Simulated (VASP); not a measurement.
# BiTeI in VASP: a series of runs, part 2 of 2

VASP 6.6.1. The steps go on from the part before.

### 3 Single point, r2SCAN

Input file POSCAR:

```
BiTeI
1.0
    4.4018411443      0.0000000000      0.0000000000
   -2.2009205721      3.8121062544      0.0000000000
    0.0000000000      0.0000000000     30.7952756536
Bi Te I
1 1 1
Direct
    0.0000000000      0.0000000000      0.2962930914
    0.3333333333      0.6666666667      0.3512277725
    0.6666666667      0.3333333333      0.2292369967
```

Input file INCAR.step1:

```
PREC = Accurate
ENCUT = 440
ISMEAR = 0
SIGMA = 0.01
LREAL = False
LASPH = True
NELM = 120
LDIPOL = True
IDIPOL = 3
DIPOL = 0.5 0.5 0.292
NBANDS = 21
GGA = PE
ALGO = Normal
EDIFF = 1E-5
LWAVE = True
LCHARG = False
GGA_COMPAT = False
NELMDL = -8
```

Input file INCAR.step2:

```
PREC = Accurate
ENCUT = 440
EDIFF = 1E-6
ISMEAR = 0
SIGMA = 0.01
LREAL = False
LASPH = True
NELM = 120
ALGO = Normal
ISIF = 2
LWAVE = False
LCHARG = True
LDIPOL = True
IDIPOL = 3
DIPOL = 0.5 0.5 0.292
METAGGA = R2SCAN
LMIXTAU = True
LELF = True
LVHAR = True
LVACPOTAV = True
NBANDS = 21
ISTART = 1
GGA_COMPAT = False
```

Input file KPOINTS:

```
regular mesh
0
Gamma
  6 6 1
```

Potentials or basis: VASP PAW PBE potentials, release 64 (Bi_d, Te, I).

Command:

```console
$ cat potpaw_PBE.64/Bi_d/POTCAR potpaw_PBE.64/Te/POTCAR potpaw_PBE.64/I/POTCAR > POTCAR
$ cp INCAR.step1 INCAR
$ mpirun -np 1 vasp_std > vasp.out
$ cp INCAR.step2 INCAR
$ mpirun -np 1 vasp_std > vasp.out
```

OUTCAR:

```text
PREC = Accurate
   ENCUT = 440
   EDIFF = 1E-6
   ISMEAR = 0
   LREAL = False
   LASPH = True
   NELM = 120
   ISIF = 2
   METAGGA = R2SCAN
   ISTART = 1

 ion  position               nearest neighbor table
   1  0.000  0.000  0.296-   2 3.05   2 3.05   2 3.05   3 3.27   3 3.27   3 3.27
   2  0.333  0.667  0.351-   1 3.05   1 3.05   1 3.05
   3  0.667  0.333  0.229-   1 3.27   1 3.27   1 3.27

  LATTYP: Found a hexagonal cell.
 ALAT       =     4.4018411443
 C/A-ratio  =     6.9959988659

  Lattice vectors:

 A1 = (   4.4018411443,   0.0000000000,   0.0000000000)
 A2 = (  -2.2009205721,   3.8121062544,   0.0000000000)
 A3 = (   0.0000000000,   0.0000000000,  30.7952756536)

Analysis of symmetry for initial positions (statically):
=====================================================================
 Subroutine PRICEL returns:
 Original cell was already a primitive cell.

 Routine SETGRP: Setting up the symmetry group for a
 hexagonal supercell.

 Subroutine GETGRP returns: Found  6 space group operations
 (whereof  6 operations were pure point group operations)
 out of a pool of 24 trial point group operations.

The static configuration has the point symmetry C_3v.

Analysis of symmetry for dynamics (positions and initial velocities):
=====================================================================
 Subroutine PRICEL returns:
 Original cell was already a primitive cell.

 Routine SETGRP: Setting up the symmetry group for a
 hexagonal supercell.

 Subroutine GETGRP returns: Found  6 space group operations
 (whereof  6 operations were pure point group operations)
 out of a pool of 24 trial point group operations.

The dynamic configuration has the point symmetry C_3v.

 Subroutine INISYM returns: Found  6 space group operations
 (whereof  6 operations are pure point group operations),
 and found     1 'primitive' translations

----------------------------------------------------------------------------------------

                                     Primitive cell

  volume of cell :     516.7535

  direct lattice vectors                    reciprocal lattice vectors
     4.401841144  0.000000000  0.000000000     0.227177667  0.131161087  0.000000000
    -2.200920572  3.812106254  0.000000000     0.000000000  0.262322174  0.000000000
     0.000000000  0.000000000 30.795275654     0.000000000  0.000000000  0.032472513

  length of vectors
     4.401841144  4.401841144 30.795275654     0.262322174  0.262322174  0.032472513

  position of ions in fractional coordinates (direct lattice)
     0.000000000  0.000000000  0.296293091
     0.333333333  0.666666667  0.351227773
     0.666666667  0.333333333  0.229236997

  ion indices of the primitive-cell ions
   primitive index   ion index
                 1           1
                 2           2
                 3           3

----------------------------------------------------------------------------------------

 KPOINTS: regular mesh

Automatic generation of k-mesh.
 Grid dimensions read from file:
 generate k-points for:    6    6    1

 Generating k-lattice:

  Cartesian coordinates                     Fractional coordinates (reciprocal lattice)
     0.037862944  0.021860181  0.000000000     0.166666667  0.000000000  0.000000000
     0.000000000  0.043720362  0.000000000     0.000000000  0.166666667  0.000000000
     0.000000000  0.000000000  0.032472513     0.000000000  0.000000000  1.000000000

  Length of vectors
     0.043720362  0.043720362  0.032472513

  Shift w.r.t. Gamma in fractional coordinates (k-lattice)
     0.000000000  0.000000000  0.000000000

 Subroutine IBZKPT returns following result:
 ===========================================

 Found      7 irreducible k-points:

 Following reciprocal coordinates:
            Coordinates               Weight
  0.000000  0.000000  0.000000      1.000000
  0.166667 -0.000000  0.000000      6.000000
  0.333333  0.000000  0.000000      6.000000
  0.500000 -0.000000  0.000000      3.000000
  0.166667  0.166667  0.000000      6.000000
  0.333333  0.166667  0.000000     12.000000
  0.333333  0.333333  0.000000      2.000000
   k-points           NKPTS =      7   k-points in BZ     NKDIM =      7   number of bands    NBANDS=     21
   number of dos      NEDOS =    301   number of ions     NIONS =      3
   total plane-waves  NPLWV = 194400
   dimension x,y,z NGX =    30 NGY =   30 NGZ =  216
   dimension x,y,z NGXF=    60 NGYF=   60 NGZF=  432
   ions per type =               1   1   1
   NGX,Y,Z   is equivalent  to a cutoff of  11.33, 11.33, 11.66 a.u.
   NGXF,Y,Z  is equivalent  to a cutoff of  22.66, 22.66, 23.32 a.u.
 SYSTEM =  unknown system
   PREC   = accura    normal or accurate (medium, high low for compatibility)
   ISTART =      1    job   : 0-new  1-cont  2-samecut
   ICHARG =      0    charge: 1-file 2-atom 10-const
   ISPIN  =      1    spin polarized calculation?
   LNONCOLLINEAR =      F non collinear calculations
   LSORBIT =      F    spin-orbit coupling
   LASPH  =      T    aspherical Exc in radial PAW
   ENCUT  =  440.0 eV  32.34 Ry    5.69 a.u.   7.53  7.53 52.67*2*pi/ulx,y,z
   NELM   =    120;   NELMIN=  2; NELMDL=  0     # of ELM steps
   EDIFF  = 0.1E-05   stopping-criterion for ELM
   LREAL  =      F    real-space projection
[... 7 lines left out ...]
   TEBEG  =    0.0;   TEEND  =   0.0 temperature during run
   PSTRESS=    0.0 pullay stress
   NELECT =      28.0000    total number of electrons
   NUPDOWN=      -1.0000    fix difference up-down
   EMIN   =  10.00;   EMAX   =-10.00  energy-range for DOS
   EFERMI =   0.00;   METHOD = LEGACY
   ISMEAR =     0;   SIGMA  =   0.01  broadening in eV -4-tet -1-fermi 0-gaus
   EFERMI_NEDOS =   21; number of points for ismear=-14 and -15
   IALGO  =     38    algorithm
   IMIX   =      4    mixing-type and parameters
     AMIX     =   0.40;   BMIX     =  1.00
     AMIX_MAG =   1.60;   BMIX_MAG =  1.00
  volume/ion in A,a.u.               =     172.25      1162.41
  Fermi-wavevector in a.u.,A,eV,Ry     =   0.619488  1.170663  5.221448  0.383766
  Thomas-Fermi vector in A             =   1.678303
   LORBIT       =      0    0 simple, 1 ext, 2 COOP (PROOUT), +10 PAW based schemes
   METAGGA = R2SCAN    functional components
   LHFCALC =     F    Hartree Fock is set to
   AEXX    =    0.0000 exact exchange contribution
   IVDW    =     0    specifies the selected vdW correction
   LEPSILON=     F    determine dielectric tensor
   LRPA    =     F    only Hartree local field effects (RPA)
 non-spin polarized calculation
 Gauss-broadening in eV      SIGMA  =   0.01
  energy-cutoff  :      440.00
  volume of cell :      516.75
 maximum number of plane-waves:     10913
   NGX = 15   NGY = 15   NGZ =105

 number of electron      28.0000011 magnetization

 dipolmoment           0.000000      0.000000     -0.035888 electrons x Angstroem

 Free energy of the ion-electron system (eV)
  ---------------------------------------------------
  ext. energy  EPLUGINS =         0.00000000
  ---------------------------------------------------
  free energy    TOTEN  =      -109.65496643 eV

  energy without entropy =     -109.65496643  energy(sigma->0) =     -109.65496643

 E-fermi :  -3.8571     XC(G=0):  -2.2423

 val. band max:       -3.9251615247   @ k =   0.1667  -0.0000   0.0000
 cond. band min:      -2.0774662571   @ k =   0.0000   0.0000   0.0000
 fundamental gap:      1.8476952676
 Fermi energy:        -3.8570853653

 k-point     1 :       0.0000    0.0000    0.0000
  band No.  band energies     occupation
      1     -27.1085      2.00000
      2     -27.1085      2.00000
      3     -27.1007      2.00000
      4     -27.0953      2.00000
      5     -27.0953      2.00000
      6     -16.9108      2.00000
[... 13 lines left out ...]
     20       2.2636      0.00000
     21       2.7522      0.00000
[... 121 lines left out ...]
 k-point     7 :       0.3333    0.3333    0.0000
  band No.  band energies     occupation
      1     -27.1148      2.00000
      2     -27.1097      2.00000
      3     -27.0930      2.00000
      4     -27.0927      2.00000
      5     -27.0925      2.00000
      6     -15.7260      2.00000
[... 13 lines left out ...]
     20       3.7653      0.00000
     21       4.3196      0.00000

------------------------ aborting loop because EDIFF is reached ----------------------------------------

 vacuum level on the upper side and lower side of the slab       (xc-potential included)        -0.155         0.112

  FORCE on cell =-STRESS in cart. coord.  units (eV):
  Direction    XX          YY          ZZ          XY          YZ          ZX
  --------------------------------------------------------------------------------------
  -------------------------------------------------------------------------------------
  Total       -0.0340810     -0.0340810      0.0178682     -0.0000000     -0.0000000      0.0000000
  in kB       -0.1056671     -0.1056671      0.0553998     -0.0000000     -0.0000000      0.0000000
  external PRESSURE =      -0.0519781 kB  Pullay stress =       0.0000000 kB

 VOLUME and BASIS-vectors are now :
 -----------------------------------------------------------------------------
  energy-cutoff  :      440.00
  volume of cell :      516.75
      direct lattice vectors                 reciprocal lattice vectors
     4.401841144  0.000000000  0.000000000     0.227177667  0.131161087  0.000000000
    -2.200920572  3.812106254  0.000000000     0.000000000  0.262322174  0.000000000
     0.000000000  0.000000000 30.795275654     0.000000000  0.000000000  0.032472513

 POSITION                                       TOTAL-FORCE (eV/Angst)
 -----------------------------------------------------------------------------------
      0.00000      0.00000      9.12443         0.000000     -0.000000     -0.009869
     -0.00000      2.54140     10.81616        -0.000000      0.000000      0.011707
      2.20092      1.27070      7.05942        -0.000000      0.000000     -0.001838
 -----------------------------------------------------------------------------------
    total drift:                                0.000000     -0.000000      0.000106

  FREE ENERGIE OF THE ION-ELECTRON SYSTEM (eV)
  ---------------------------------------------------
  free  energy   TOTEN  =      -109.6549664326 eV

  energy  without entropy=     -109.6549664326  energy(sigma->0) =     -109.65496643

 vacuum level on the upper side and lower side of the slab         1.976         2.363
```

Wall time 9.6 min (1 thread of Intel Xeon 8481C, shared host); peak memory 0.55 GiB.

What came out:

```yaml
Free_energy: -109.6550 eV
Largest_force: 0.012 eV/Å
Band_gap_on_the_k_mesh: 1.85 eV (least direct gap 2.24 eV)
Ionisation_potential_of_the_upper_face: 5.90 eV
```

Forces on the atoms (eV/Å):
```
Bi   0.000  0.000 -0.010
Te   0.000  0.000  0.012
I    0.000  0.000 -0.002
```

Caveat: the PAW data sets were made with another functional, which shifts forces and pressure a little; spin-orbit coupling is left out, which moves the levels of the heavy elements.
